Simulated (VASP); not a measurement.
Set up this calculation in VASP 6.6.1, as the native input.

| Item | Value |
| --- | --- |
| Task | single point |
| Functional | PBEsol |
| Potentials or basis | VASP PAW PBE potentials, release 64 (Au) |
| Cutoff | 520 eV |
| k mesh | 16 × 16 × 10 |
| Occupations | gaussian, width 0.1 eV |
| Spin | no spin polarisation |
| Dipole correction | no |
| Further INCAR settings | ALGO = Fast; EDIFF = 1e-07; NBANDS = 18 |

The structure of Au lies in POSCAR:

```
Au
1.0
    1.3955516004     -2.4776381901      0.0000000000
    1.3955516004      2.4776381901      0.0000000000
    0.0000000000      0.0000000000      4.7280252508
Au
2
Direct
    0.6638483110      0.3361516890      0.2500000000
    0.3361516890      0.6638483110      0.7500000000
```

One way to write it, as run:

INCAR

```
PREC = Accurate ; ENCUT = 520
EDIFF = 1E-7 ; ISMEAR = 0
SIGMA = 0.1 ; LREAL = False
LASPH = True ; NELM = 100
ALGO = Fast ; ISIF = 2
LWAVE = False ; LCHARG = True
GGA = PS ; LELF = True
LVHAR = True ; NBANDS = 18
```

KPOINTS

```
Automatic mesh
0
Gamma
  16 16 10
```

Potentials or basis: VASP PAW PBE potentials, release 64 (Au).

Command:

```sh
$ cat potpaw_PBE.64/Au/POTCAR > POTCAR
$ mpirun -np 1 vasp_std > vasp.out
```

Results of the run:

```yaml
Pressure: 7.7 GPa
Band_gap_on_the_k_mesh: zero (bands 11 and 12 overlap by 6.75 eV)
```

Caveat: the cell stands under pressure; the PAW data sets were made with another functional, which shifts forces and pressure a little; spin-orbit coupling is left out, which moves the levels of the heavy elements.

It took 3 min on 1 thread of Intel(R) Xeon(R) Platinum 8488C (Sapphire Rapids), on a shared host, peak memory 0.32 GiB.
